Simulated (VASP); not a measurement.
# BO in VASP: notebook

Runs on BO. Level: PBE. Tasks: single point.

Everything below comes from runs of VASP 6.6.1. Logs are shortened: lines on timing, memory, paths and dates and some standing lists are left out, and cuts for length are marked.

### 1 The cell of the first run

The cell holds a sheet with vacuum, 2 atoms: a = 2.368 Å, b = 2.368 Å, c = 23.800 Å, α = 90.00°, β = 90.00°, γ = 90.00°.

The cell was generated, and may not be a known phase.

### 2 Single point, PBE

Input file INCAR:

```
PREC = Accurate
ENCUT = 520
EDIFF = 1E-6
ISMEAR = 0
SIGMA = 0.1
LREAL = False
LASPH = True
NELM = 120
ALGO = Normal
ISIF = 2
LWAVE = False
LCHARG = False
LDIPOL = True
IDIPOL = 3
DIPOL = 0.5 0.5 0.294
GGA = PE
NBANDS = 12
GGA_COMPAT = False
NELMDL = -8
```

Input file KPOINTS:

```
Automatic mesh
0
Gamma
  24 24 1
```

Input file POSCAR:

```
BO
1.0
    2.3678315803      0.0000000000      0.0000000000
    0.0000000000      2.3678315803      0.0000000000
    0.0000000000      0.0000000000     23.8000000000
B O
1 1
Direct
    0.0000000000      0.0000000000      0.2941176471
    0.5000000000      0.5000000000      0.2941176471
```

Potentials or basis: VASP PAW PBE potentials, release 64 (B, O).

The run is started by

```sh
$ cat potpaw_PBE.64/B/POTCAR potpaw_PBE.64/O/POTCAR > POTCAR
$ mpirun -np 1 vasp_std > vasp.out
```

OUTCAR:

```text
PREC = Accurate
   ENCUT = 520
   EDIFF = 1E-6
   ISMEAR = 0
   LREAL = False
   LASPH = True
   NELM = 120
   ISIF = 2
   GGA = PE
   NELMDL = -8

 ion  position               nearest neighbor table
   1  0.000  0.000  0.294-   2 1.67   2 1.67   2 1.67   2 1.67
   2  0.500  0.500  0.294-   1 1.67   1 1.67   1 1.67   1 1.67

  LATTYP: Found a simple tetragonal cell.
 ALAT       =     2.3678315803
 C/A-ratio  =    10.0513905626

  Lattice vectors:

 A1 = (   2.3678315803,   0.0000000000,   0.0000000000)
 A2 = (   0.0000000000,   2.3678315803,   0.0000000000)
 A3 = (   0.0000000000,   0.0000000000,  23.8000000000)

Analysis of symmetry for initial positions (statically):
=====================================================================
 Subroutine PRICEL returns:
 Original cell was already a primitive cell.

 Routine SETGRP: Setting up the symmetry group for a
 simple tetragonal supercell.

 Subroutine GETGRP returns: Found 16 space group operations
 (whereof  8 operations were pure point group operations)
 out of a pool of 16 trial point group operations.

The static configuration has the point symmetry C_4v.
 The point group associated with its full space group is D_4h.

Analysis of symmetry for dynamics (positions and initial velocities):
=====================================================================
 Subroutine PRICEL returns:
 Original cell was already a primitive cell.

 Routine SETGRP: Setting up the symmetry group for a
 simple tetragonal supercell.

 Subroutine GETGRP returns: Found 16 space group operations
 (whereof  8 operations were pure point group operations)
 out of a pool of 16 trial point group operations.

The dynamic configuration has the point symmetry C_4v.
 The point group associated with its full space group is D_4h.

 Subroutine INISYM returns: Found 16 space group operations
 (whereof  8 operations are pure point group operations),
 and found     1 'primitive' translations

----------------------------------------------------------------------------------------

                                     Primitive cell

  volume of cell :     133.4377

  direct lattice vectors                    reciprocal lattice vectors
     2.367831580  0.000000000  0.000000000     0.422327335  0.000000000  0.000000000
     0.000000000  2.367831580  0.000000000     0.000000000  0.422327335  0.000000000
     0.000000000  0.000000000 23.800000000     0.000000000  0.000000000  0.042016807

  length of vectors
     2.367831580  2.367831580 23.800000000     0.422327335  0.422327335  0.042016807

  position of ions in fractional coordinates (direct lattice)
     0.000000000  0.000000000  0.294117647
     0.500000000  0.500000000  0.294117647

  ion indices of the primitive-cell ions
   primitive index   ion index
                 1           1
                 2           2

----------------------------------------------------------------------------------------

 KPOINTS: Automatic mesh

Automatic generation of k-mesh.
 Grid dimensions read from file:
 generate k-points for:   24   24    1

 Generating k-lattice:

  Cartesian coordinates                     Fractional coordinates (reciprocal lattice)
     0.017596972  0.000000000  0.000000000     0.041666667  0.000000000  0.000000000
     0.000000000  0.017596972  0.000000000     0.000000000  0.041666667  0.000000000
     0.000000000  0.000000000  0.042016807     0.000000000  0.000000000  1.000000000

  Length of vectors
     0.017596972  0.017596972  0.042016807

  Shift w.r.t. Gamma in fractional coordinates (k-lattice)
     0.000000000  0.000000000  0.000000000

 Subroutine IBZKPT returns following result:
 ===========================================

 Found     91 irreducible k-points:

 Following reciprocal coordinates:
            Coordinates               Weight
  0.000000  0.000000  0.000000      1.000000
  0.041667  0.000000  0.000000      4.000000
  0.083333  0.000000  0.000000      4.000000
  0.125000  0.000000  0.000000      4.000000
  0.166667  0.000000  0.000000      4.000000
  0.208333  0.000000  0.000000      4.000000
[... 16 lines left out ...]
  0.416667  0.041667  0.000000      8.000000
  0.458333  0.041667  0.000000      8.000000
 [... further k-points ...]
   k-points           NKPTS =     91   k-points in BZ     NKDIM =     91   number of bands    NBANDS=     12
   number of dos      NEDOS =    301   number of ions     NIONS =      2
   total plane-waves  NPLWV =  58320
   dimension x,y,z NGX =    18 NGY =   18 NGZ =  180
   dimension x,y,z NGXF=    36 NGYF=   36 NGZF=  360
   ions per type =               1   1
   NGX,Y,Z   is equivalent  to a cutoff of  12.64, 12.64, 12.57 a.u.
   NGXF,Y,Z  is equivalent  to a cutoff of  25.28, 25.28, 25.15 a.u.
 SYSTEM =  unknown system
   PREC   = accura    normal or accurate (medium, high low for compatibility)
   ISTART =      0    job   : 0-new  1-cont  2-samecut
   ICHARG =      2    charge: 1-file 2-atom 10-const
   ISPIN  =      1    spin polarized calculation?
   LNONCOLLINEAR =      F non collinear calculations
   LSORBIT =      F    spin-orbit coupling
   LASPH  =      T    aspherical Exc in radial PAW
   ENCUT  =  520.0 eV  38.22 Ry    6.18 a.u.   4.40  4.40 44.25*2*pi/ulx,y,z
   NELM   =    120;   NELMIN=  2; NELMDL= -8     # of ELM steps
   EDIFF  = 0.1E-05   stopping-criterion for ELM
   LREAL  =      F    real-space projection
   EDIFFG = 0.1E-04   stopping-criterion for IOM
   NSW    =      0    number of steps for IOM
   IBRION =     -1    ionic relax: 0-MD 1-quasi-New 2-CG
   NFREE  =      0    steps in history (QN), initial steepest desc. (CG)
   ISIF   =      2    stress and relaxation
   ISYM   =      2    0-nonsym 1-usesym 2-fastsym
   POTIM  = 0.5000    time-step for ionic-motion
   TEBEG  =    0.0;   TEEND  =   0.0 temperature during run
   PSTRESS=    0.0 pullay stress
   NELECT =       9.0000    total number of electrons
   NUPDOWN=      -1.0000    fix difference up-down
   EMIN   =  10.00;   EMAX   =-10.00  energy-range for DOS
   EFERMI =   0.00;   METHOD = LEGACY
   ISMEAR =     0;   SIGMA  =   0.10  broadening in eV -4-tet -1-fermi 0-gaus
   EFERMI_NEDOS =   21; number of points for ismear=-14 and -15
   IALGO  =     38    algorithm
   IMIX   =      4    mixing-type and parameters
     AMIX     =   0.40;   BMIX     =  1.00
     AMIX_MAG =   1.60;   BMIX_MAG =  1.00
  volume/ion in A,a.u.               =      66.72       450.24
  Fermi-wavevector in a.u.,A,eV,Ry     =   0.666392  1.259297  6.042044  0.444078
  Thomas-Fermi vector in A             =   1.740679
   LORBIT       =      0    0 simple, 1 ext, 2 COOP (PROOUT), +10 PAW based schemes
   GGA     = PE    functional components
   LHFCALC =     F    Hartree Fock is set to
   AEXX    =    0.0000 exact exchange contribution
   IVDW    =     0    specifies the selected vdW correction
   LEPSILON=     F    determine dielectric tensor
   LRPA    =     F    only Hartree local field effects (RPA)
 non-spin polarized calculation
 Gauss-broadening in eV      SIGMA  =   0.10
  energy-cutoff  :      520.00
  volume of cell :      133.44
 maximum number of plane-waves:      3641
 NGX is ok and might be reduce to    18

 dipolmoment           0.000000      0.000000     -0.000028 electrons x Angstroem

 number of electron       8.9999998 magnetization

 dipolmoment           0.000000      0.000000      0.000002 electrons x Angstroem

 Free energy of the ion-electron system (eV)
  ---------------------------------------------------
  ext. energy  EPLUGINS =         0.00000000
  ---------------------------------------------------
  free energy    TOTEN  =       -10.81792440 eV

  energy without entropy =      -10.81322996  energy(sigma->0) =      -10.81557718

 E-fermi :  -1.8826     XC(G=0):  -1.9686

 val. band max:       -1.8856412759   @ k =   0.4583   0.2500   0.0000
 cond. band min:      -1.8533369152   @ k =   0.1667   0.0417   0.0000
 fundamental gap:      0.0323043607
 Fermi energy:        -1.8825696060

 k-point     1 :       0.0000    0.0000    0.0000
  band No.  band energies     occupation
      1     -27.2091      2.00000
      2     -11.5661      2.00000
      3      -9.6547      2.00000
      4      -9.6547      2.00000
      5      -3.1454      2.00000
      6      -0.1420      0.00000
      7       0.7254      0.00000
      8       1.3449      0.00000
      9       1.3880      0.00000
     10       2.1815      0.00000
     11       2.3708      0.00000
     12       3.5918      0.00000

 k-point     2 :       0.0417    0.0000    0.0000
  band No.  band energies     occupation
      1     -27.1854      2.00000
      2     -11.5329      2.00000
      3      -9.8126      2.00000
      4      -9.6277      2.00000
      5      -3.0475      2.00000
      6      -0.1326      0.00000
      7       0.7763      0.00000
      8       1.3736      0.00000
      9       1.4352      0.00000
     10       2.2110      0.00000
     11       2.4184      0.00000
     12       3.6245      0.00000

 k-point     3 :       0.0833    0.0000    0.0000
  band No.  band energies     occupation
      1     -27.1149      2.00000
      2     -11.4339      2.00000
      3     -10.2499      2.00000
      4      -9.5476      2.00000
      5      -2.7812      2.00000
      6      -0.1151      0.00000
      7       0.9264      0.00000
      8       1.4595      0.00000
      9       1.5765      0.00000
     10       2.3041      0.00000
     11       2.5600      0.00000
     12       3.7257      0.00000
[... 286 lines left out ...]
 k-point    23 :       0.4167    0.0417    0.0000
  band No.  band energies     occupation
      1     -25.5276      2.00000
      2     -15.7084      2.00000
      3      -8.9743      2.00000
      4      -7.9657      2.00000
      5      -2.4463      2.00000
      6       1.3557      0.00000
      7       2.8928      0.00000
      8       4.1199      0.00000
      9       5.3162      0.00000
     10       5.4644      0.00000
     11       6.0807      0.00000
     12       6.4713      0.00000

 k-point    24 :       0.4583    0.0417    0.0000
  band No.  band energies     occupation
      1     -25.4061      2.00000
      2     -15.9913      2.00000
      3      -8.7461      2.00000
      4      -7.8320      2.00000
      5      -2.7338      2.00000
      6       1.8403      0.00000
      7       2.5483      0.00000
      8       3.8687      0.00000
      9       6.1577      0.00000
     10       6.1965      0.00000
     11       7.0150      0.00000
     12       7.3851      0.00000

 [... further k-points ...]

------------------------ aborting loop because EDIFF is reached ----------------------------------------

 vacuum level on the upper side and lower side of the slab       (xc-potential included)        -0.006        -0.006

  FORCE on cell =-STRESS in cart. coord.  units (eV):
  Direction    XX          YY          ZZ          XY          YZ          ZX
  --------------------------------------------------------------------------------------
  -------------------------------------------------------------------------------------
  Total       -0.5581632     -0.5581632     -0.0285752      0.0000000      0.0000000      0.0000000
  in kB       -6.7018265     -6.7018265     -0.3431007      0.0000000      0.0000000      0.0000000
  external PRESSURE =      -4.5822512 kB  Pullay stress =       0.0000000 kB

 VOLUME and BASIS-vectors are now :
 -----------------------------------------------------------------------------
  energy-cutoff  :      520.00
  volume of cell :      133.44
      direct lattice vectors                 reciprocal lattice vectors
     2.367831580  0.000000000  0.000000000     0.422327335  0.000000000  0.000000000
     0.000000000  2.367831580  0.000000000     0.000000000  0.422327335  0.000000000
     0.000000000  0.000000000 23.800000000     0.000000000  0.000000000  0.042016807

 POSITION                                       TOTAL-FORCE (eV/Angst)
 -----------------------------------------------------------------------------------
      0.00000      0.00000      7.00000         0.000000      0.000000     -0.000000
      1.18392      1.18392      7.00000        -0.000000      0.000000      0.000000
 -----------------------------------------------------------------------------------
    total drift:                                0.000000      0.000000      0.000002

  FREE ENERGIE OF THE ION-ELECTRON SYSTEM (eV)
  ---------------------------------------------------
  free  energy   TOTEN  =       -10.8179244007 eV

  energy  without entropy=      -10.8132299618  energy(sigma->0) =      -10.81557718

 vacuum level on the upper side and lower side of the slab         1.268         1.268
```

Run time: 3.8 min. Hardware: 1 thread of Intel Xeon 8481C, shared host; peak memory 0.31 GiB.

Results:

| Quantity | Value |
| --- | --- |
| Free energy | -10.8179 eV |
| Band gap on the k mesh | zero (an odd number of electrons rules out a gap without spin polarisation) |

Levels at points of the mesh, in eV from the Fermi level:
| k point | band 3 | band 4 | band 5 | band 6 | band 7 | band 8 |
| --- | --- | --- | --- | --- | --- | --- |
| (0.00, 0.00, 0.00) | -7.77 | -7.77 | -1.26 | 1.74 | 2.61 | 3.23 |
| (0.50, 0.00, 0.00) | -6.80 | -5.72 | -0.99 | 4.02 | 4.81 | 4.89 |
| (0.50, 0.50, 0.00) | -12.95 | -5.59 | -2.57 | 2.13 | 10.62 | 10.62 |

Caveat: an odd number of electrons without spin polarisation forces a metal; a magnetic or distorted state may lie lower.

### 3 Single point, PBE

Input file INCAR:

```
  PREC = Accurate
  ENCUT = 520
  EDIFF = 1E-6
  ISMEAR = 0
  SIGMA = 0.1
  LREAL = False
  LASPH = True
  NELM = 120
  ALGO = Normal
  ISIF = 2
  LWAVE = False
  LCHARG = False
  LDIPOL = True
  IDIPOL = 3
  DIPOL = 0.5 0.5 0.294
  GGA = PE
  NBANDS = 12
  GGA_COMPAT = False
  NELMDL = -8
```

Input file KPOINTS:

```
Automatic mesh
0
Gamma
  6 6 1
```

POSCAR is that of step 2.

Potentials or basis: VASP PAW PBE potentials, release 64 (B, O).

The run is started by

```sh
$ cat potpaw_PBE.64/B/POTCAR potpaw_PBE.64/O/POTCAR > POTCAR
$ mpirun -np 1 vasp_std > vasp.out
```

Wall time 19 s (1 thread of Intel Xeon 8481C, shared host); peak memory 0.22 GiB.

It converged, with:

```
Free energy            : -10.8123 eV
Band gap on the k mesh : zero (an odd number of electrons rules out a gap without spin polarisation)
```

Levels at points of the mesh, in eV from the Fermi level:
```csv
k point,band 1,band 2,band 3,band 4,band 5,band 6,band 7,band 8,band 9,band 10
"(0.00, 0.00, 0.00)",-25.24,-9.64,-7.68,-7.68,-1.21,1.75,2.60,3.22,3.26,4.07
"(0.50, 0.00, 0.00)",-23.43,-14.12,-6.76,-5.63,-0.92,4.11,4.87,5.01,8.51,8.73
"(0.50, 0.50, 0.00)",-21.25,-12.85,-12.85,-5.55,-2.47,2.22,10.66,10.66,11.22,11.22
```

Caveat: the k points lie up to 0.44 Å⁻¹ apart, too coarse for converged energies and pressures of a metal; an odd number of electrons without spin polarisation forces a metal; a magnetic or distorted state may lie lower.

(Part 1 of 2 ends here.)

The gap in the log of VASP goes by the Fermi energy; the results here count the filled bands.